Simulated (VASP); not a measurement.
# Ca (Im-3m) in VASP: single point with PBE

Aim: the single point of Ca with PBE.

Everything below comes from runs of VASP 6.6.1. Logs are shortened: lines on timing, memory, paths and dates and some standing lists are left out, and cuts for length are marked.

### Step 1. The cell of the first run

It takes space group Im-3m (No. 229, cubic). The conventional cell has a = 4.385 Å, b = 4.385 Å, c = 4.385 Å, α = 90.00°, β = 90.00°, γ = 90.00°. Within 5.0 Å of Ca (site symmetry m-3m) lie 14 Ca at 3.80 to 4.38 Å.

This isn't the form of Ca at room conditions, which is fcc.

### Step 2. Single point, PBE, non-collinear spin, zero start, spin-orbit coupling

POSCAR

```
Ca
1.0
   -2.1922861271      2.1922861271      2.1922861271
    2.1922861271     -2.1922861271      2.1922861271
    2.1922861271      2.1922861271     -2.1922861271
Ca
1
Direct
    0.0000000000      0.0000000000      0.0000000000
```

INCAR.step1

```
PREC     = Accurate       # precision mode
ENCUT    = 520            # plane-wave cutoff, eV
EDIFF    = 1E-6           # SCF threshold, eV
ISMEAR   = 0              # smearing method
SIGMA    = 0.05           # smearing width, eV
LREAL    = False          # projectors in reciprocal space
LASPH    = True           # aspherical terms in the spheres
NELM     = 150            # most SCF steps
ALGO     = Normal         # electronic algorithm
ISIF     = 2              # what is computed and relaxed
LWAVE    = False          # write WAVECAR
LCHARG   = True           # write CHGCAR
LNONCOLLINEAR= True           # non-collinear magnetism
MAGMOM   = 0 0 0          # initial moments
LSORBIT  = True           # spin-orbit coupling
GGA_COMPAT= False        
LORBMOM  = True         
GGA      = PE             # functional
NBANDS   = 21             # bands
```

KPOINTS.step1

```
regular mesh
0
Gamma
  14 14 14
```

INCAR.step2

```
PREC     = Accurate       # precision mode
ENCUT    = 520            # plane-wave cutoff, eV
EDIFF    = 1E-6           # SCF threshold, eV
ISMEAR   = -5             # smearing method
SIGMA    = 0.05           # smearing width, eV
LREAL    = False          # projectors in reciprocal space
LASPH    = True           # aspherical terms in the spheres
NELM     = 150            # most SCF steps
ALGO     = Normal         # electronic algorithm
ISIF     = 2              # what is computed and relaxed
LWAVE    = False          # write WAVECAR
LCHARG   = False          # write CHGCAR
LNONCOLLINEAR= True           # non-collinear magnetism
MAGMOM   = 0 0 0          # initial moments
LORBIT   = 11             # projections on sites
LSORBIT  = True           # spin-orbit coupling
GGA_COMPAT= False        
LORBMOM  = True         
GGA      = PE             # functional
NBANDS   = 21             # bands
NEDOS    = 2001           # points of the DOS
ICHARG   = 11             # starting density
```

KPOINTS.step2

```
regular mesh
0
Gamma
  21 21 21
```

Potentials or basis: VASP PAW PBE potentials, release 64 (Ca_sv).

Started as:

```
$ cat potpaw_PBE.64/Ca_sv/POTCAR > POTCAR
$ cp INCAR.step1 INCAR
$ cp KPOINTS.step1 KPOINTS
$ mpirun -np 1 vasp_ncl > vasp.out
$ cp INCAR.step2 INCAR
$ cp KPOINTS.step2 KPOINTS
$ mpirun -np 1 vasp_ncl > vasp.out
```

OUTCAR:

```text
PREC = Accurate
   ENCUT = 520
   EDIFF = 1E-6
   ISMEAR = -5
   LREAL = False
   LASPH = True
   NELM = 150
   ISIF = 2
   LNONCOLLINEAR = True
   LORBIT = 11
   LSORBIT = True
   GGA = PE
   ICHARG = 11

 ion  position               nearest neighbor table
   1  0.000  0.000  0.000-

  LATTYP: Found a body centered cubic cell.
 ALAT       =     4.3845722542

  Lattice vectors:

 A1 = (  -2.1922861271,   2.1922861271,   2.1922861271)
 A2 = (   2.1922861271,  -2.1922861271,   2.1922861271)
 A3 = (   2.1922861271,   2.1922861271,  -2.1922861271)

Analysis of symmetry for initial positions (statically):
=====================================================================
 Subroutine PRICEL returns:
 Original cell was already a primitive cell.

 Routine SETGRP: Setting up the symmetry group for a
 body centered cubic supercell.

 Subroutine GETGRP returns: Found 48 space group operations
 (whereof 48 operations were pure point group operations)
 out of a pool of 48 trial point group operations.

The static configuration has the point symmetry O_h .

Analysis of symmetry for dynamics (positions and initial velocities):
=====================================================================
 Subroutine PRICEL returns:
 Original cell was already a primitive cell.

 Routine SETGRP: Setting up the symmetry group for a
 body centered cubic supercell.

 Subroutine GETGRP returns: Found 48 space group operations
 (whereof 48 operations were pure point group operations)
 out of a pool of 48 trial point group operations.

The dynamic configuration has the point symmetry O_h .

Analysis of structural, dynamic, and magnetic symmetry:
=====================================================================
 Subroutine PRICEL returns:
 Original cell was already a primitive cell.

 Routine SETGRP: Setting up the symmetry group for a
 body centered cubic supercell.

 Subroutine GETGRP returns: Found 48 space group operations
 (whereof 48 operations were pure point group operations)
 out of a pool of 48 trial point group operations.

The overall configuration has the point symmetry O_h .

 Subroutine INISYM returns: Found 48 space group operations
 (whereof 48 operations are pure point group operations),
 and found     1 'primitive' translations

----------------------------------------------------------------------------------------

                                     Primitive cell

  volume of cell :      42.1455

  direct lattice vectors                    reciprocal lattice vectors
    -2.192286127  2.192286127  2.192286127     0.000000000  0.228072419  0.228072419
     2.192286127 -2.192286127  2.192286127     0.228072419  0.000000000  0.228072419
     2.192286127  2.192286127 -2.192286127     0.228072419  0.228072419  0.000000000

  length of vectors
     3.797150957  3.797150957  3.797150957     0.322543108  0.322543108  0.322543108

  position of ions in fractional coordinates (direct lattice)
     0.000000000  0.000000000  0.000000000

  ion indices of the primitive-cell ions
   primitive index   ion index
                 1           1

----------------------------------------------------------------------------------------

 KPOINTS: regular mesh

Automatic generation of k-mesh.
 Grid dimensions read from file:
 generate k-points for:   21   21   21

 Generating k-lattice:

  Cartesian coordinates                     Fractional coordinates (reciprocal lattice)
     0.000000000  0.010860591  0.010860591     0.047619048  0.000000000  0.000000000
     0.010860591  0.000000000  0.010860591     0.000000000  0.047619048  0.000000000
     0.010860591  0.010860591  0.000000000     0.000000000  0.000000000  0.047619048

  Length of vectors
     0.015359196  0.015359196  0.015359196

  Shift w.r.t. Gamma in fractional coordinates (k-lattice)
     0.000000000  0.000000000  0.000000000

 TETIRR: Found  10986 inequivalent tetrahedra from    55566

[... 38 lines left out ...]
   NGX,Y,Z   is equivalent  to a cutoff of  12.26, 12.26, 12.26 a.u.
   NGXF,Y,Z  is equivalent  to a cutoff of  24.52, 24.52, 24.52 a.u.
 SYSTEM =  unknown system
   PREC   = accura    normal or accurate (medium, high low for compatibility)
   ISTART =      0    job   : 0-new  1-cont  2-samecut
   ICHARG =     11    charge: 1-file 2-atom 10-const
   ISPIN  =      1    spin polarized calculation?
   LNONCOLLINEAR =      T non collinear calculations
   LSORBIT =      T    spin-orbit coupling
   LASPH  =      T    aspherical Exc in radial PAW
   ENCUT  =  520.0 eV  38.22 Ry    6.18 a.u.   7.06  7.06  7.06*2*pi/ulx,y,z
   NELM   =    150;   NELMIN=  2; NELMDL=  0     # of ELM steps
   EDIFF  = 0.1E-05   stopping-criterion for ELM
   LREAL  =      F    real-space projection
   EDIFFG = 0.1E-04   stopping-criterion for IOM
   NSW    =      0    number of steps for IOM
   IBRION =     -1    ionic relax: 0-MD 1-quasi-New 2-CG
   NFREE  =      0    steps in history (QN), initial steepest desc. (CG)
   ISIF   =      2    stress and relaxation
   ISYM   =      2    0-nonsym 1-usesym 2-fastsym
   POTIM  = 0.5000    time-step for ionic-motion
   TEBEG  =    0.0;   TEEND  =   0.0 temperature during run
   PSTRESS=    0.0 pullay stress
   NELECT =      10.0000    total number of electrons
   NUPDOWN=      -1.0000    fix difference up-down
   EMIN   =  10.00;   EMAX   =-10.00  energy-range for DOS
   EFERMI =   0.00;   METHOD = LEGACY
   ISMEAR =    -5;   SIGMA  =   0.05  broadening in eV -4-tet -1-fermi 0-gaus
   EFERMI_NEDOS =   21; number of points for ismear=-14 and -15
   IALGO  =     38    algorithm
   IMIX   =      4    mixing-type and parameters
     AMIX     =   0.40;   BMIX     =  1.00
     AMIX_MAG =   1.60;   BMIX_MAG =  1.00
  volume/ion in A,a.u.               =      42.15       284.41
  Fermi-wavevector in a.u.,A,eV,Ry     =   1.013501  1.915240 13.975696  1.027185
  Thomas-Fermi vector in A             =   2.146674
   LORBIT       =     11    0 simple, 1 ext, 2 COOP (PROOUT), +10 PAW based schemes
   GGA     = PE    functional components
   LHFCALC =     F    Hartree Fock is set to
   AEXX    =    0.0000 exact exchange contribution
   IVDW    =     0    specifies the selected vdW correction
   LEPSILON=     F    determine dielectric tensor
   LRPA    =     F    only Hartree local field effects (RPA)
 Fermi weights with tetrahedron method with Bloechl corrections
  energy-cutoff  :      520.00
  volume of cell :       42.15
 maximum number of plane-waves:      2314

 number of electron      10.0000002 magnetization       0.0000000     -0.0000000     -0.0000000

 Free energy of the ion-electron system (eV)
  ---------------------------------------------------
  ext. energy  EPLUGINS =         0.00000000
  ---------------------------------------------------
  free energy    TOTEN  =        -1.91484352 eV

  energy without entropy =       -1.91484352  energy(sigma->0) =       -1.91484352

 E-fermi :   2.0440     XC(G=0):  -7.7390

 val. band max:        2.0611211173   @ k =   0.2857   0.2857   0.0952
 cond. band min:       1.9913815338   @ k =  -0.4762  -0.4762   0.1905
 fundamental gap:     -0.0697395835
 Fermi energy:         2.0439744730

 k-point     1 :       0.0000    0.0000    0.0000
  band No.  band energies     occupation
      1     -40.0448      1.00000
      2     -40.0448      1.00000
      3     -21.2143      1.00000
      4     -21.2143      1.00000
      5     -20.8335      1.00000
      6     -20.8335      1.00000
[... 565 lines left out ...]
     20       5.5011      0.00000
     21      10.0552      0.00000

 [... further k-points ...]
[... 5 lines left out ...]
  --------------------------------------------------------------------------------------
  -------------------------------------------------------------------------------------
  Total        0.0229799      0.0229799      0.0229799     -0.0000000      0.0000000     -0.0000000
  in kB        0.8735875      0.8735875      0.8735875     -0.0000000      0.0000000     -0.0000000
  external PRESSURE =       0.8735875 kB  Pullay stress =       0.0000000 kB

 VOLUME and BASIS-vectors are now :
 -----------------------------------------------------------------------------
  energy-cutoff  :      520.00
  volume of cell :       42.15
      direct lattice vectors                 reciprocal lattice vectors
    -2.192286127  2.192286127  2.192286127     0.000000000  0.228072419  0.228072419
     2.192286127 -2.192286127  2.192286127     0.228072419  0.000000000  0.228072419
     2.192286127  2.192286127 -2.192286127     0.228072419  0.228072419  0.000000000

 POSITION                                       TOTAL-FORCE (eV/Angst)
 -----------------------------------------------------------------------------------
      0.00000      0.00000      0.00000         0.000000     -0.000000     -0.000000
 -----------------------------------------------------------------------------------
    total drift:                                0.000000     -0.000000     -0.000000

  FREE ENERGIE OF THE ION-ELECTRON SYSTEM (eV)
  ---------------------------------------------------
  free  energy   TOTEN  =        -1.9148435226 eV

  energy  without entropy=       -1.9148435226  energy(sigma->0) =       -1.91484352

 orbital moment (x)

 # of ion     p       d       tot
 ----------------------------------------
  1         0.000   0.000   0.000
 ----------------------------------------
            0.000   0.000   0.000

 orbital moment (y)

 # of ion     p       d       tot
 ----------------------------------------
  1        -0.000   0.000   0.000
 ----------------------------------------
           -0.000   0.000   0.000

 orbital moment (z)

 # of ion     p       d       tot
 ----------------------------------------
  1         0.000   0.000   0.000
 ----------------------------------------
            0.000   0.000   0.000

 Spin-Orbit-Coupling matrix elements

 Ion:    1  E_soc:     -0.0059448
 l=   1
     0.0000000    -0.0009926    -0.0009926
    -0.0009926     0.0000000    -0.0009926
    -0.0009926    -0.0009926     0.0000000
 l=   2
     0.0000000     0.0000006     0.0000000     0.0000006     0.0000012
     0.0000006     0.0000000     0.0000009     0.0000006     0.0000003
     0.0000000     0.0000009     0.0000000     0.0000009     0.0000000
     0.0000006     0.0000006     0.0000009     0.0000000     0.0000003
     0.0000012     0.0000003     0.0000000     0.0000003     0.0000000
 l=   3
     0.0000000     0.0000000     0.0000000     0.0000000     0.0000000     0.0000000     0.0000000
     0.0000000     0.0000000     0.0000000     0.0000000     0.0000000     0.0000000     0.0000000
     0.0000000     0.0000000     0.0000000     0.0000000     0.0000000     0.0000000     0.0000000
     0.0000000     0.0000000     0.0000000     0.0000000     0.0000000     0.0000000     0.0000000
     0.0000000     0.0000000     0.0000000     0.0000000     0.0000000     0.0000000     0.0000000
     0.0000000     0.0000000     0.0000000     0.0000000     0.0000000     0.0000000     0.0000000
     0.0000000     0.0000000     0.0000000     0.0000000     0.0000000     0.0000000     0.0000000

 total charge

# of ion       s       p       d       tot
------------------------------------------
    1        2.085   5.831   0.164   8.080

 magnetization (x)

# of ion       s       p       d       tot
------------------------------------------
    1       -0.000  -0.000   0.000  -0.000

 magnetization (y)

# of ion       s       p       d       tot
------------------------------------------
    1       -0.000   0.000  -0.000  -0.000

 magnetization (z)

# of ion       s       p       d       tot
------------------------------------------
    1        0.000   0.000   0.000   0.000
```

Wall time 6 min (1 thread of Intel Xeon 6975P-C (Granite Rapids), shared host); peak memory 0.48 GiB.

Results:

```yaml
Net_moment: 0.00 μB per cell
Valence_electrons_inside_the_program's_atomic_spheres: Ca 8.08
```

Moments on the atoms (μB; x, y, z):
```
Ca  0.00 0.00 0.00
```
